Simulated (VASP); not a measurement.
Ti7SiO15 (a cell with a defect) (vacancy hop of O beside Si), 23 atoms in the cell. The cell holds a defect, 23 atoms: a = 6.567 Å, b = 6.567 Å, c = 5.927 Å, α = 90.00°, β = 90.00°, γ = 90.00°. 

| Quantity | Value |
| --- | --- |
| Program | VASP 6.6.1 |
| Task | single point |
| Functional | PBE |
| Potentials or basis | VASP PAW PBE potentials, release 64 (Ti_sv, Si, O) |
| Cutoff | 520 eV |
| k mesh | 1 × 1 × 1 |
| Occupations | fermi-dirac, width 0.01 eV |
| Spin | no spin polarisation |
| Dipole correction | no |
| Further INCAR settings | ALGO = Normal; EDIFF = 1e-06; NBANDS = 106 |

Potentials or basis: VASP PAW PBE potentials, release 64 (Ti_sv, Si, O).

The run is started by

```bash
$ cat potpaw_PBE.64/Ti_sv/POTCAR potpaw_PBE.64/Si/POTCAR potpaw_PBE.64/O/POTCAR > POTCAR
$ mpirun -np 1 vasp_gam > vasp.out
```

Hardware: 1 thread of AMD EPYC 9R45 96-Core Processor (Zen 5), on a shared host.

Q: How long does it take, and how much memory?

A: Run time: 34 s on 1 thread of AMD EPYC 9R45 96-Core Processor (Zen 5), on a shared host, peak memory 0.29 GiB. Counts: scf iterations 19, k points 1.
